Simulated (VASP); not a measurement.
# AlSn (P-6m2) in VASP: settings compared

The runs below take AlSn through relaxation of cell and atoms, with LDA, PBEsol.

Program: VASP 6.6.1. These are calculated values, not measurements. Logs are shortened: lines on timing, memory, paths and dates and some standing lists are left out, and cuts for length are marked.

### 1 The cell of the first run

Symmetry: P-6m2, No. 187, hexagonal system. The conventional cell has a = 4.198 Å, b = 4.198 Å, c = 3.307 Å, α = 90.00°, β = 90.00°, γ = 120.00°. Al (site symmetry -6m2) has 6 Sn at 2.93 Å and 2 Al at 3.31 Å within 3.9 Å. Sn (site symmetry -6m2) has 6 Al at 2.93 Å and 2 Sn at 3.31 Å within 3.9 Å.

### 2 Relaxation of cell and atoms, LDA

INCAR reads:

```
SYSTEM = AlSn
PREC     = Accurate       ! precision mode
ENCUT    = 500            ! plane-wave cutoff, eV
EDIFF    = 1E-7           ! SCF threshold, eV
ISMEAR   = 1              ! smearing method
SIGMA    = 0.1            ! smearing width, eV
LREAL    = .FALSE.        ! projectors in reciprocal space
LASPH    = .TRUE.         ! aspherical terms in the spheres
NELM     = 120            ! most SCF steps
ALGO     = Normal         ! electronic algorithm
ISIF     = 3              ! what is computed and relaxed
LWAVE    = .FALSE.        ! write WAVECAR
LCHARG   = .FALSE.        ! write CHGCAR
IBRION   = 2              ! ionic algorithm
NSW      = 60             ! ionic steps
EDIFFG   = -0.03          ! ionic threshold
GGA_COMPAT= .FALSE.      
NELMIN   = 4
```

KPOINTS reads:

```
Automatic mesh
0
G
  8 8 9
  0 0 0
```

POSCAR reads:

```
AlSn
1.0
    4.1981056200      0.0000000000      0.0000000000
   -2.0990528100      3.6356661147      0.0000000000
    0.0000000000      0.0000000000      3.3068470000
Al Sn
1 1
Direct
    0.0000000000      0.0000000000      0.0000000000
    0.3333333333      0.6666666667      0.5000000000
```

Potentials or basis: VASP PAW LDA potentials, release 64 (Al, Sn_d).

Started as:

```
cat potpaw_LDA.64/Al/POTCAR potpaw_LDA.64/Sn_d/POTCAR > POTCAR
mpirun -np 1 vasp_std > vasp.out
```

OUTCAR:

```text
SYSTEM = AlSn
   PREC = Accurate
   ENCUT = 500
   EDIFF = 1E-7
   ISMEAR = 1
   LREAL = .FALSE.
   LASPH = .TRUE.
   NELM = 120
   ISIF = 3
   IBRION = 2
   NSW = 60
   EDIFFG = -0.03
   NELMIN = 4

 ion  position               nearest neighbor table
   1  0.000  0.000  0.000-   2 2.93   2 2.93   2 2.93   2 2.93   2 2.93   2 2.93
   2  0.333  0.667  0.500-   1 2.93   1 2.93   1 2.93   1 2.93   1 2.93   1 2.93

  LATTYP: Found a hexagonal cell.
 ALAT       =     4.1981056200
 C/A-ratio  =     0.7876998102

  Lattice vectors:

 A1 = (   4.1981056200,   0.0000000000,   0.0000000000)
 A2 = (  -2.0990528100,   3.6356661147,   0.0000000000)
 A3 = (   0.0000000000,   0.0000000000,   3.3068470000)

Analysis of symmetry for initial positions (statically):
=====================================================================
 Subroutine PRICEL returns:
 Original cell was already a primitive cell.

 Routine SETGRP: Setting up the symmetry group for a
 hexagonal supercell.

 Subroutine GETGRP returns: Found 12 space group operations
 (whereof 12 operations were pure point group operations)
 out of a pool of 24 trial point group operations.

The static configuration has the point symmetry D_3h.

Analysis of symmetry for dynamics (positions and initial velocities):
=====================================================================
 Subroutine PRICEL returns:
 Original cell was already a primitive cell.

 Routine SETGRP: Setting up the symmetry group for a
 hexagonal supercell.

 Subroutine GETGRP returns: Found 12 space group operations
 (whereof 12 operations were pure point group operations)
 out of a pool of 24 trial point group operations.

The dynamic configuration has the point symmetry D_3h.

 Subroutine INISYM returns: Found 12 space group operations
 (whereof 12 operations are pure point group operations),
 and found     1 'primitive' translations

----------------------------------------------------------------------------------------

                                     Primitive cell

  volume of cell :      50.4721

  direct lattice vectors                    reciprocal lattice vectors
     4.198105620  0.000000000  0.000000000     0.238202678  0.137526380  0.000000000
    -2.099052810  3.635666115  0.000000000     0.000000000  0.275052760  0.000000000
     0.000000000  0.000000000  3.306847000     0.000000000  0.000000000  0.302402863

  length of vectors
     4.198105620  4.198105620  3.306847000     0.275052760  0.275052760  0.302402863

  position of ions in fractional coordinates (direct lattice)
     0.000000000  0.000000000  0.000000000
     0.333333333  0.666666667  0.500000000

  ion indices of the primitive-cell ions
   primitive index   ion index
                 1           1
                 2           2

----------------------------------------------------------------------------------------

 KPOINTS: Automatic mesh

Automatic generation of k-mesh.
 Grid dimensions read from file:
 generate k-points for:    8    8    9

 Generating k-lattice:

  Cartesian coordinates                     Fractional coordinates (reciprocal lattice)
     0.029775335  0.017190798  0.000000000     0.125000000 -0.000000000  0.000000000
     0.000000000  0.034381595  0.000000000     0.000000000  0.125000000  0.000000000
     0.000000000  0.000000000  0.033600318     0.000000000  0.000000000  0.111111111

  Length of vectors
     0.034381595  0.034381595  0.033600318

  Shift w.r.t. Gamma in fractional coordinates (k-lattice)
     0.000000000  0.000000000  0.000000000

 Subroutine IBZKPT returns following result:
 ===========================================

 Found     50 irreducible k-points:

 Following reciprocal coordinates:
            Coordinates               Weight
  0.000000  0.000000  0.000000      1.000000
  0.125000 -0.000000  0.000000      6.000000
  0.250000 -0.000000  0.000000      6.000000
  0.375000 -0.000000  0.000000      6.000000
  0.500000 -0.000000  0.000000      3.000000
  0.125000  0.125000  0.000000      6.000000
[... 16 lines left out ...]
  0.250000 -0.000000  0.222222     12.000000
  0.375000 -0.000000  0.222222     12.000000
 [... further k-points ...]
   k-points           NKPTS =     50   k-points in BZ     NKDIM =     50   number of bands    NBANDS=     12
   number of dos      NEDOS =    301   number of ions     NIONS =      2
   total plane-waves  NPLWV =  24576
   dimension x,y,z NGX =    32 NGY =   32 NGZ =   24
   dimension x,y,z NGXF=    64 NGYF=   64 NGZF=   48
   ions per type =               1   1
   NGX,Y,Z   is equivalent  to a cutoff of  12.67, 12.67, 12.07 a.u.
   NGXF,Y,Z  is equivalent  to a cutoff of  25.34, 25.34, 24.13 a.u.
 SYSTEM =  AlSn
   PREC   = accura    normal or accurate (medium, high low for compatibility)
   ISTART =      0    job   : 0-new  1-cont  2-samecut
   ICHARG =      2    charge: 1-file 2-atom 10-const
   ISPIN  =      1    spin polarized calculation?
   LNONCOLLINEAR =      F non collinear calculations
   LSORBIT =      F    spin-orbit coupling
   LASPH  =      T    aspherical Exc in radial PAW
   ENCUT  =  500.0 eV  36.75 Ry    6.06 a.u.   7.65  7.65  6.03*2*pi/ulx,y,z
   NELM   =    120;   NELMIN=  4; NELMDL= -5     # of ELM steps
   EDIFF  = 0.1E-06   stopping-criterion for ELM
   LREAL  =      F    real-space projection
   EDIFFG = -.3E-01   stopping-criterion for IOM
   NSW    =     60    number of steps for IOM
   IBRION =      2    ionic relax: 0-MD 1-quasi-New 2-CG
   NFREE  =      1    steps in history (QN), initial steepest desc. (CG)
   ISIF   =      3    stress and relaxation
   ISYM   =      2    0-nonsym 1-usesym 2-fastsym
   POTIM  = 0.5000    time-step for ionic-motion
   TEBEG  =    0.0;   TEEND  =   0.0 temperature during run
   PSTRESS=    0.0 pullay stress
   NELECT =      17.0000    total number of electrons
   NUPDOWN=      -1.0000    fix difference up-down
   EMIN   =  10.00;   EMAX   =-10.00  energy-range for DOS
   EFERMI =   0.00;   METHOD = LEGACY
   ISMEAR =     1;   SIGMA  =   0.10  broadening in eV -4-tet -1-fermi 0-gaus
   EFERMI_NEDOS =   21; number of points for ismear=-14 and -15
   IALGO  =     38    algorithm
   IMIX   =      4    mixing-type and parameters
     AMIX     =   0.40;   BMIX     =  1.00
     AMIX_MAG =   1.60;   BMIX_MAG =  1.00
  volume/ion in A,a.u.               =      25.24       170.30
  Fermi-wavevector in a.u.,A,eV,Ry     =   1.139044  2.152482 17.652500  1.297422
  Thomas-Fermi vector in A             =   2.275748
   LORBIT       =      0    0 simple, 1 ext, 2 COOP (PROOUT), +10 PAW based schemes
   GGA     = CA    functional components
   LHFCALC =     F    Hartree Fock is set to
   AEXX    =    0.0000 exact exchange contribution
   IVDW    =     0    specifies the selected vdW correction
   LEPSILON=     F    determine dielectric tensor
   LRPA    =     F    only Hartree local field effects (RPA)
 conjugate gradient relaxation of ions
 non-spin polarized calculation
 Methfessel and Paxton  Order N= 1 SIGMA  =   0.10
  energy-cutoff  :      500.00
  volume of cell :       50.47
 maximum number of plane-waves:      1296
 NGX is ok and might be reduce to    32

--------------------------------------- Ionic step        1  -------------------------------------------

 number of electron      16.9999993 magnetization

 Free energy of the ion-electron system (eV)
  ---------------------------------------------------
  ext. energy  EPLUGINS =         0.00000000
  ---------------------------------------------------
  free energy    TOTEN  =        -8.27041850 eV

  energy without entropy =       -8.26960900  energy(sigma->0) =       -8.27014867

 E-fermi :   6.2317     XC(G=0):  -9.7677

 val. band max:        6.2121389665   @ k =   0.3750   0.1250   0.4444
 cond. band min:       6.2501799736   @ k =   0.2500   0.2500   0.2222
 fundamental gap:      0.0380410071
 Fermi energy:         6.2316514154

 k-point     1 :       0.0000    0.0000    0.0000
  band No.  band energies     occupation
      1     -15.1226      2.00000
      2     -14.9941      2.00000
      3     -14.9941      2.00000
      4     -14.9902      2.00000
      5     -14.9902      2.00000
      6      -4.2788      2.00000
      7       5.9662      2.00113
      8       5.9662      2.00113
      9       6.7833     -0.00000
     10       8.7428      0.00000
     11       9.3507      0.00000
     12       9.3507      0.00000
[... 331 lines left out ...]
 k-point    24 :       0.3750   -0.0000    0.2222
  band No.  band energies     occupation
      1     -15.0407      2.00000
      2     -15.0254      2.00000
      3     -15.0192      2.00000
      4     -14.9914      2.00000
      5     -14.9742      2.00000
      6      -2.2748      2.00000
      7       1.3723      2.00000
      8       5.2478      2.00000
      9       5.7847      2.00000
     10       7.6415     -0.00000
     11       9.0955      0.00000
     12      12.5397      0.00000

 [... further k-points ...]
[... 5 lines left out ...]
  --------------------------------------------------------------------------------------
  -------------------------------------------------------------------------------------
  Total       -0.7611611     -0.7611611     -1.6351394      0.0000000      0.0000000      0.0000000
  in kB      -24.1621574    -24.1621574    -51.9055620      0.0000000      0.0000000      0.0000000
  external PRESSURE =     -33.4099589 kB  Pullay stress =       0.0000000 kB
[... 165 lines left out ...]
  energy  without entropy=       -8.3147183863  energy(sigma->0) =       -8.31558427

--------------------------------------- Ionic step        6  -------------------------------------------

 number of electron      16.9999998 magnetization

 Free energy of the ion-electron system (eV)
  ---------------------------------------------------
  ext. energy  EPLUGINS =         0.00000000
  ---------------------------------------------------
  free energy    TOTEN  =        -8.31626708 eV

  energy without entropy =       -8.31513092  energy(sigma->0) =       -8.31588836

 E-fermi :   6.8723     XC(G=0): -10.0171

 val. band max:        6.8691216469   @ k =   0.1250   0.1250   0.3333
 cond. band min:       6.9016417370   @ k =   0.3750   0.2500   0.3333
 fundamental gap:      0.0325200901
 Fermi energy:         6.8722582985

 k-point     1 :       0.0000    0.0000    0.0000
  band No.  band energies     occupation
      1     -14.5213      2.00000
      2     -14.3412      2.00000
      3     -14.3412      2.00000
      4     -14.3244      2.00000
      5     -14.3244      2.00000
      6      -4.0622      2.00000
      7       6.3736      2.00000
      8       6.3736      2.00000
      9       7.4825     -0.00000
     10       9.8697      0.00000
     11       9.8697      0.00000
     12      10.0909      0.00000
[... 331 lines left out ...]
 k-point    24 :       0.3750   -0.0000    0.2222
  band No.  band energies     occupation
      1     -14.4046      2.00000
      2     -14.3748      2.00000
      3     -14.3675      2.00000
      4     -14.3372      2.00000
      5     -14.3166      2.00000
      6      -1.9431      2.00000
      7       1.7717      2.00000
      8       5.6892      2.00000
      9       6.8043      1.90525
     10       8.1779     -0.00000
     11      10.1271      0.00000
     12      13.5844      0.00000

 [... further k-points ...]
[... 5 lines left out ...]
  --------------------------------------------------------------------------------------
  -------------------------------------------------------------------------------------
  Total        0.0106002      0.0106002     -0.0233275      0.0000000      0.0000000      0.0000000
  in kB        0.3583268      0.3583268     -0.7885597      0.0000000      0.0000000      0.0000000
  external PRESSURE =      -0.0239687 kB  Pullay stress =       0.0000000 kB
[... 17 lines left out ...]
  FREE ENERGIE OF THE ION-ELECTRON SYSTEM (eV)
  ---------------------------------------------------
  free  energy   TOTEN  =        -8.3162670789 eV

  energy  without entropy=       -8.3151309230  energy(sigma->0) =       -8.31588836

 reached required accuracy - stopping structural energy minimisation
```

Run time: 44 s. Hardware: 1 thread of Intel Xeon 8481C, shared host; peak memory 0.17 GiB.

What came out:

```
Free energy                           : -8.3163 eV
Relaxed volume                        : 23.70 Å³/atom
Relaxed cell                          : a = 4.154 Å, b = 4.154 Å, c = 3.172 Å, α = 90.00°, β = 90.00°, γ = 120.00°
Space group after relaxing (to 0.1 Å) : P-6m2 (No. 187)
Energy gained by relaxing             : 22.9 meV/atom
Ionic steps                           : 6
Pressure after relaxing               : 0.0 GPa
Band gap on the k mesh                : zero (an odd number of electrons rules out a gap without spin polarisation)
```

Stress tensor (GPa, compression positive):
```
 0.04  0.00  0.00
 0.00  0.04  0.00
 0.00  0.00 -0.08
```

The path:
```csv
step,energy change (eV),largest force (eV/Å),pressure (GPa),volume (Å³)
1,0.0000,0.0000,-3.34,50.47
2,-0.0434,0.0000,0.83,46.72
3,-0.0443,0.0000,0.26,47.14
4,-0.0444,0.0000,0.17,47.21
5,-0.0456,0.0000,0.06,47.33
6,-0.0458,0.0000,0.00,47.40
```

Final structure:
```
Al Sn
1.0
     4.15354    0.00000    0.00000
    -2.07677    3.59707    0.00000
     0.00000    0.00000    3.17232
Al Sn
1 1
Direct
  0.00000 0.00000 0.00000
  0.33333 0.66667 0.50000
```

Caveat: spin-orbit coupling is left out, which moves the levels of the heavy elements.

### 3 Relaxation of cell and atoms, PBEsol

INCAR reads:

```
PREC     = Accurate       # precision mode
ENCUT    = 500            # plane-wave cutoff, eV
EDIFF    = 1E-7           # SCF threshold, eV
ISMEAR   = 1              # smearing method
SIGMA    = 0.1            # smearing width, eV
LREAL    = False          # projectors in reciprocal space
LASPH    = True           # aspherical terms in the spheres
NELM     = 120            # most SCF steps
ALGO     = Normal         # electronic algorithm
ISIF     = 3              # what is computed and relaxed
LWAVE    = False          # write WAVECAR
LCHARG   = False          # write CHGCAR
GGA      = PS             # functional
IBRION   = 2              # ionic algorithm
NSW      = 60             # ionic steps
EDIFFG   = -0.03          # ionic threshold
GGA_COMPAT= False        
NELMIN   = 4
```

KPOINTS reads:

```
regular mesh
0
Gamma
  8 8 9
```

POSCAR is that of step 2.

Potentials or basis: VASP PAW PBE potentials, release 64 (Al, Sn_d).

Started as:

```
cat potpaw_PBE.64/Al/POTCAR potpaw_PBE.64/Sn_d/POTCAR > POTCAR
mpirun -np 1 vasp_std > vasp.out
```

Wall time 67 s (1 thread of Intel Xeon (Emerald Rapids), shared host); peak memory 0.18 GiB.

Results (log left out):

- Free energy: -7.9618 eV
- Relaxed volume: 24.28 Å³/atom
- Relaxed cell: a = 4.188 Å, b = 4.188 Å, c = 3.197 Å, α = 90.00°, β = 90.00°, γ = 120.00°
- Space group after relaxing (to 0.1 Å): P-6m2 (No. 187)
- Energy gained by relaxing: 12.4 meV/atom
- Ionic steps: 6
- Pressure after relaxing: 0.0 GPa
- Band gap on the k mesh: zero (an odd number of electrons rules out a gap without spin polarisation)

Stress tensor (GPa, compression positive):
```
 0.01  0.00  0.00
 0.00  0.01  0.00
 0.00  0.00 -0.09
```

The path:
```tsv
step	energy change (eV)	largest force (eV/Å)	pressure (GPa)	volume (Å³)
1	0.0000	0.0000	-2.22	50.47
2	-0.0230	0.0000	0.66	47.95
3	-0.0234	0.0000	0.32	48.21
4	-0.0234	0.0000	0.27	48.26
5	-0.0246	0.0000	0.08	48.46
6	-0.0249	0.0000	-0.02	48.56
```

Final structure:
```
Al Sn
1.0
     4.18825    0.00000    0.00000
    -2.09412    3.62713    0.00000
     0.00000    0.00000    3.19672
Al Sn
1 1
Cartesian
  0.0000 0.0000 0.0000
  0.0000 2.4181 1.5984
```

Levels at points of the mesh, in eV from the Fermi level:
```tsv
k point	band 4	band 5	band 6	band 7	band 8	band 9	band 10	band 11	band 12
(0.00, 0.00, 0.00)	-21.18	-21.18	-10.78	-0.49	-0.49	0.54	2.95	2.95	3.20
(0.50, 0.00, 0.00)	-21.18	-21.17	-8.95	-6.60	-2.10	0.38	5.03	7.12	7.68
```

Caveat: the PAW data sets were made with another functional, which shifts forces and pressure a little; spin-orbit coupling is left out, which moves the levels of the heavy elements.

The gap in the log of VASP goes by the Fermi energy; the results here count the filled bands.